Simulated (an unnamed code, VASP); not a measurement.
**Two plane-wave programs on V**

```xyz
2
Lattice="2.6215 0.0000 0.0000 -1.3108 2.2703 0.0000 0.0000 0.0000 4.7546" Properties=species:S:1:pos:R:3 pbc="T T T"
V     0.0000    1.5135    1.1887
V     1.3108    0.7568    3.5660
```

Alike in both runs: task single point; functional r2SCAN; k mesh 12 × 12 × 6; occupations fermi-dirac, width 0.05 eV; collinear spin.

|  | VASP | unnamed code |
| --- | --- | --- |
| version | VASP 6.6.1 | unnamed code |
| potentials or method | VASP PAW PBE potentials, release 64 (V_sv) | unnamed-code PAW |
| plane-wave cutoff (eV) | 520 | 500 |
| valence electrons in the cell | 26 | 26 |

The unnamed code gave:

```
gap on the k mesh at the Fermi level (eV)                     : none
pressure (GPa)                                                : -6.4
traceless stress, the component that is largest in VASP (GPa) : -0.85
net moment per atom (μB)                                      : 0.00
```

Which values does VASP return?

gap on the k mesh at the Fermi level (eV): none; pressure (GPa): -5.9; traceless stress, the component that is largest in VASP (GPa): -0.92; net moment per atom (μB): 0.00.

VASP's potentials were made for PBE, not for r2SCAN. A gap of «none» marks a metal or a gap that the smearing closes.

Noted on the unnamed code's run: the magnetic or orbital state may not be the lowest.

Time and hardware:

|  | VASP | unnamed code |
| --- | --- | --- |
| wall time | not given | 32 s |
| run on | 1 core | 2 threads |
| processor | Intel Xeon Platinum 8259CL (Skylake/Cascade Lake) | AMD EPYC 7R43 (Zen 3) |
| launch command | `mpirun -np 1 vasp_std > vasp.out` | `dft run input.yaml --threads 2 --pin off --max-ram 5632MiB --backend cpu --events-out ev --progress --plain --runs-dir out` |

Each time is that of a single run on a host shared with other jobs, which can slow it. A time includes anything else that the run computed. The unnamed code was a development build.
